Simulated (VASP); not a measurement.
Set up this calculation in VASP 6.6.1, as the native input.

```
Task                   : single point
Functional             : PBE
Potentials or basis    : VASP PAW PBE potentials, release 64 (Co, Sn_d)
Cutoff                 : 520 eV
k mesh                 : 12 × 12 × 12
Occupations            : gaussian, width 0.15 eV
Spin                   : no spin polarisation
Dipole correction      : no
Further INCAR settings : ALGO = Fast; EDIFF = 1e-06; NBANDS = 44
```

The structure of CoSn lies in POSCAR:

```
CoSn
1.0
    5.7203118071      0.0000000000      0.0000000000
   -2.8601559036      4.9539353425      0.0000000000
    0.0000000000      0.0000000000      3.8918646638
Co Sn
3 3
Direct
    0.0000000000      0.5000000000      0.0000000000
    0.5000000000      0.5000000000      0.0000000000
    0.5000000000      0.0000000000      0.0000000000
    0.6666666667      0.3333333333      0.5000000000
    0.3333333333      0.6666666667      0.5000000000
    0.0000000000      0.0000000000      0.0000000000
```

This cell differs from its parent crystal: strain +0.080 along x and y, -0.080 along z.

One way to write it, as run:

INCAR

```
PREC = Accurate
ENCUT = 520
EDIFF = 1E-6
ISMEAR = 0
SIGMA = 0.15
LREAL = False
LASPH = True
NELM = 80
ALGO = Fast
ISIF = 2
LWAVE = False
LCHARG = False
GGA = PE
NBANDS = 44
```

KPOINTS

```
Automatic mesh
0
Gamma
  12 12 12
```

Potentials or basis: VASP PAW PBE potentials, release 64 (Co, Sn_d).

Command:

```console
$ cat potpaw_PBE.64/Co/POTCAR potpaw_PBE.64/Sn_d/POTCAR > POTCAR
$ mpirun -np 1 vasp_std > vasp.out
```

Results of the run:

- Pressure: -4.7 GPa
- Band gap on the k mesh: zero (an odd number of electrons rules out a gap without spin polarisation)

Caveat: the cell differs from its parent crystal (strain +0.080 along x and y, -0.080 along z); the cell stands under tension; spin-orbit coupling is left out, which moves the levels of the heavy elements; the run has no spin polarisation.

It took 8.5 min on 1 thread of AMD EPYC 9R45 (Zen 5) (shared host), peak memory 0.58 GiB.
